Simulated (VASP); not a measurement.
# N in VASP: further runs, part 2 of 2

VASP 6.6.1. Earlier steps stand in the parts before.

**3. Single point, r2SCAN, collinear spin, ferromagnetic start (+0.000) A along y and z)**

File POSCAR:

```
N
1.0
    3.6290016496      0.0000000000      0.0000000000
   -1.8145008248      3.1428076190      0.0000000000
    0.0000000000      0.0000000000      5.8900000000
N
2
Direct
    0.3174239917      0.6348479835      0.2500000000
    0.6666666667      0.3333333333      0.7500000000
```

File INCAR.step1:

```
SYSTEM = N
PREC = Accurate
ENCUT = 520
ISMEAR = 0
SIGMA = 0.05
LREAL = .False.
LASPH = .True.
NELM = 150
ISPIN = 2
MAGMOM = 3.2 3.2
NBANDS = 16
GGA = PE
ALGO = Normal
EDIFF = 1E-4
LWAVE = .True.
LCHARG = .False.
```

File INCAR.step2:

```
SYSTEM = N
PREC = Accurate
ENCUT = 520
EDIFF = 1E-6
ISMEAR = 0
SIGMA = 0.05
LREAL = .False.
LASPH = .True.
NELM = 150
ALGO = Normal
ISIF = 2
LWAVE = .False.
LCHARG = .False.
ISPIN = 2
MAGMOM = 3.2 3.2
LORBIT = 11
METAGGA = R2SCAN
LMIXTAU = .True.
NBANDS = 16
ISTART = 1
```

File KPOINTS:

```
Automatic mesh
0
Gamma
  6 6 4
  0 0 0
```

Potentials or basis: VASP PAW PBE potentials, release 64 (N).

Started as:

```console
$ cat potpaw_PBE.64/N/POTCAR > POTCAR
$ cp INCAR.step1 INCAR
$ mpirun -np 1 vasp_std > vasp.out
$ cp INCAR.step2 INCAR
$ mpirun -np 1 vasp_std > vasp.out
```

OUTCAR:

```text
SYSTEM = N
   PREC = Accurate
   ENCUT = 520
   EDIFF = 1E-6
   ISMEAR = 0
   LREAL = .False.
   LASPH = .True.
   NELM = 150
   ISIF = 2
   ISPIN = 2
   LORBIT = 11
   METAGGA = R2SCAN
   ISTART = 1

 ion  position               nearest neighbor table
   1  0.317  0.635  0.250-
   2  0.667  0.333  0.750-

  LATTYP: Found a hexagonal cell.
 ALAT       =     3.6290016496
 C/A-ratio  =     1.6230359114

  Lattice vectors:

 A1 = (   3.6290016496,   0.0000000000,   0.0000000000)
 A2 = (  -1.8145008248,   3.1428076190,   0.0000000000)
 A3 = (   0.0000000000,   0.0000000000,   5.8900000000)

Analysis of symmetry for initial positions (statically):
=====================================================================
 Subroutine PRICEL returns:
 Original cell was already a primitive cell.

 Routine SETGRP: Setting up the symmetry group for a
 hexagonal supercell.

 Subroutine GETGRP returns: Found  8 space group operations
[... 658 lines left out ...]
      6       0.1134      0.00000
[... 435 lines left out ...]
      5      -0.8935      0.00000
      6      -0.5833      0.00000
[... 8 lines left out ...]
     15      13.9606      0.00000
     16      16.6483      0.00000

 [... further k-points ...]

------------------------ aborting loop because EDIFF is reached ----------------------------------------

  FORCE on cell =-STRESS in cart. coord.  units (eV):
  Direction    XX          YY          ZZ          XY          YZ          ZX
  --------------------------------------------------------------------------------------
  -------------------------------------------------------------------------------------
  Total        0.0723031      0.0582260      0.0763920      0.0000000     -0.0000000      0.0000000
  in kB        1.7244358      1.3886964      1.8219569      0.0000000     -0.0000000      0.0000000
  external PRESSURE =       1.6450297 kB  Pullay stress =       0.0000000 kB

 VOLUME and BASIS-vectors are now :
 -----------------------------------------------------------------------------
  energy-cutoff  :      520.00
  volume of cell :       67.18
      direct lattice vectors                 reciprocal lattice vectors
     3.629001650  0.000000000  0.000000000     0.275557880  0.159093416  0.000000000
    -1.814500825  3.142807619  0.000000000     0.000000000  0.318186832  0.000000000
     0.000000000  0.000000000  5.890000000     0.000000000  0.000000000  0.169779287

 POSITION                                       TOTAL-FORCE (eV/Angst)
 -----------------------------------------------------------------------------------
     -0.00000      1.99521      1.47250         0.000000      0.004390     -0.000000
      1.81450      1.04760      4.41750        -0.000000     -0.004390      0.000000
 -----------------------------------------------------------------------------------
    total drift:                                0.000000      0.000005      0.000000

  FREE ENERGIE OF THE ION-ELECTRON SYSTEM (eV)
  ---------------------------------------------------
  free  energy   TOTEN  =        -8.8738511100 eV

  energy  without entropy=       -8.8738511100  energy(sigma->0) =       -8.87385111

 total charge

# of ion       s       p       d       tot
------------------------------------------
    1        1.359   1.940   0.000   3.299
    2        1.359   1.940   0.000   3.299
--------------------------------------------------
tot          2.718   3.880   0.000   6.598

 magnetization (x)

# of ion       s       p       d       tot
------------------------------------------
    1        0.050   1.940   0.000   1.990
    2        0.050   1.940   0.000   1.990
--------------------------------------------------
tot          0.101   3.880   0.000   3.981
```

OUTCAR.step1:

```text
SYSTEM = N
   PREC = Accurate
   ENCUT = 520
   ISMEAR = 0
   LREAL = .False.
[... 1159 lines left out ...]
     -0.00000      1.99521      1.47250        -0.000000      0.004220      0.000000
      1.81450      1.04760      4.41750         0.000000     -0.004220      0.000000
 -----------------------------------------------------------------------------------
    total drift:                                0.000000      0.000005      0.000000

  FREE ENERGIE OF THE ION-ELECTRON SYSTEM (eV)
  ---------------------------------------------------
  free  energy   TOTEN  =        -6.2034381551 eV

  energy  without entropy=       -6.2034381551  energy(sigma->0) =       -6.20343816
```

Wall time 5.7 min (1 thread of AMD EPYC 7R13, shared host); peak memory 0.25 GiB.

What came out:

* Free energy: -8.8739 eV
* Pressure: 0.2 GPa
* Largest force: 0.004 eV/Å
* Band gap on the k mesh: 3.93 eV
* Net moment: 6.00 μB per cell
* Site moments: N +1.99 μB
* Valence electrons inside the program's atomic spheres: N 3.30

Forces in eV/Å, atoms in the order of the input:
```
N    0.000  0.004  0.000
N    0.000 -0.004  0.000
```

Caveat: the cell differs from its parent crystal (+0.000) A along y and z); the nearest neighbours stand farther apart than a usual bond; the PAW data sets were made with another functional, which shifts forces and pressure a little.

**4. Single point, r2SCAN, collinear spin, ferromagnetic start (+0.000) A along y and z)**

Edit POSCAR of step 3 so:

```diff
@@ -8,3 +8,3 @@
 Direct
-    0.3174239917      0.6348479835      0.2500000000
+    0.3492426749      0.6984853499      0.2500000000
     0.6666666667      0.3333333333      0.7500000000
```

File INCAR.step1:

```
PREC = Accurate
ENCUT = 520
ISMEAR = 0
SIGMA = 0.05
LREAL = False
LASPH = True
NELM = 150
ISPIN = 2
MAGMOM = 3.2 3.2
NBANDS = 16
GGA = PE
ALGO = Normal
EDIFF = 1E-4
LWAVE = True
LCHARG = False
```

File INCAR.step2:

```
PREC = Accurate
ENCUT = 520
EDIFF = 1E-6
ISMEAR = 0
SIGMA = 0.05
LREAL = False
LASPH = True
NELM = 150
ALGO = Normal
ISIF = 2
LWAVE = False
LCHARG = False
ISPIN = 2
MAGMOM = 3.2 3.2
LORBIT = 11
METAGGA = R2SCAN
LMIXTAU = True
NBANDS = 16
ISTART = 1
```

File KPOINTS:

```
regular mesh
0
Gamma
  6 6 4
```

Potentials or basis: VASP PAW PBE potentials, release 64 (N).

Started as:

```console
$ cat potpaw_PBE.64/N/POTCAR > POTCAR
$ cp INCAR.step1 INCAR
$ mpirun -np 1 vasp_std > vasp.out
$ cp INCAR.step2 INCAR
$ mpirun -np 1 vasp_std > vasp.out
```

OUTCAR:

```text
PREC = Accurate
   ENCUT = 520
   EDIFF = 1E-6
   ISMEAR = 0
   LREAL = False
   LASPH = True
   NELM = 150
   ISIF = 2
   ISPIN = 2
   LORBIT = 11
   METAGGA = R2SCAN
   ISTART = 1

 ion  position               nearest neighbor table
   1  0.349  0.698  0.250-
   2  0.667  0.333  0.750-

  LATTYP: Found a hexagonal cell.
 ALAT       =     3.6290016496
 C/A-ratio  =     1.6230359114

  Lattice vectors:

 A1 = (   3.6290016496,   0.0000000000,   0.0000000000)
 A2 = (  -1.8145008248,   3.1428076190,   0.0000000000)
 A3 = (   0.0000000000,   0.0000000000,   5.8900000000)
[... 1127 lines left out ...]
  external PRESSURE =       1.6471683 kB  Pullay stress =       0.0000000 kB

 VOLUME and BASIS-vectors are now :
 -----------------------------------------------------------------------------
  energy-cutoff  :      520.00
  volume of cell :       67.18
      direct lattice vectors                 reciprocal lattice vectors
     3.629001650  0.000000000  0.000000000     0.275557880  0.159093416  0.000000000
    -1.814500825  3.142807619  0.000000000     0.000000000  0.318186832  0.000000000
     0.000000000  0.000000000  5.890000000     0.000000000  0.000000000  0.169779287

 POSITION                                       TOTAL-FORCE (eV/Angst)
 -----------------------------------------------------------------------------------
     -0.00000      2.19521      1.47250         0.000000     -0.005364      0.000000
      1.81450      1.04760      4.41750        -0.000000      0.005364      0.000000
 -----------------------------------------------------------------------------------
    total drift:                               -0.000000     -0.000001     -0.000000

  FREE ENERGIE OF THE ION-ELECTRON SYSTEM (eV)
  ---------------------------------------------------
  free  energy   TOTEN  =        -8.8738191923 eV

  energy  without entropy=       -8.8738191923  energy(sigma->0) =       -8.87381919

 total charge

# of ion       s       p       d       tot
------------------------------------------
    1        1.359   1.940   0.000   3.299
    2        1.359   1.940   0.000   3.299
--------------------------------------------------
tot          2.718   3.880   0.000   6.598

 magnetization (x)

# of ion       s       p       d       tot
------------------------------------------
    1        0.050   1.940   0.000   1.990
    2        0.050   1.940   0.000   1.990
--------------------------------------------------
tot          0.101   3.880   0.000   3.981
```

OUTCAR.step1:

```text
PREC = Accurate
   ENCUT = 520
   ISMEAR = 0
   LREAL = False
   LASPH = True
[... 1158 lines left out ...]
     -0.00000      2.19521      1.47250        -0.000000     -0.005130      0.000000
      1.81450      1.04760      4.41750         0.000000      0.005130      0.000000
 -----------------------------------------------------------------------------------
    total drift:                               -0.000000     -0.000001     -0.000000

  FREE ENERGIE OF THE ION-ELECTRON SYSTEM (eV)
  ---------------------------------------------------
  free  energy   TOTEN  =        -6.2034079638 eV

  energy  without entropy=       -6.2034079638  energy(sigma->0) =       -6.20340796
```

Run time: 6.5 min. Hardware: 1 thread of AMD EPYC 7R13, shared host; peak memory 0.25 GiB.

Results:

- Free energy: -8.8738 eV
- Pressure: 0.2 GPa
- Largest force: 0.005 eV/Å
- Band gap on the k mesh: 3.93 eV
- Net moment: 6.00 μB per cell
- Site moments: N +1.99 μB
- Valence electrons inside the program's atomic spheres: N 3.30

Forces on the atoms (eV/Å):
```
N    0.000 -0.005  0.000
N    0.000  0.005  0.000
```

Caveat: the cell differs from its parent crystal (+0.000) A along y and z); the nearest neighbours stand farther apart than a usual bond; the PAW data sets were made with another functional, which shifts forces and pressure a little. A k mesh can miss the band edges.

**5. Overview**

| cell | gap on the mesh (eV) | pressure (GPa) | moment (μB) | largest force (eV/Å) |
| --- | --- | --- | --- | --- |
| as given, atomic positions A | 3.93 | 0.2 | 6.00 | 0.02 |
| as given, atomic positions B | 3.93 | 0.2 | 6.00 | - |
| as given, atomic positions C | 3.93 | 0.2 | 6.00 | 0.01 |

Alike in all rows: task single point; level r2SCAN; potentials or basis VASP PAW PBE potentials, release 64 (N); spin collinear, ferromagnetic start; k mesh 6 × 6 × 4; cutoff (eV) 520; smearing gaussian 0.05 eV.

Caveats: the nearest neighbours stand farther apart than a usual bond; the PAW data sets were made with another functional, which shifts forces and pressure a little.

Total energies depend on the potentials used, so only differences within one code and one set of settings carry meaning.
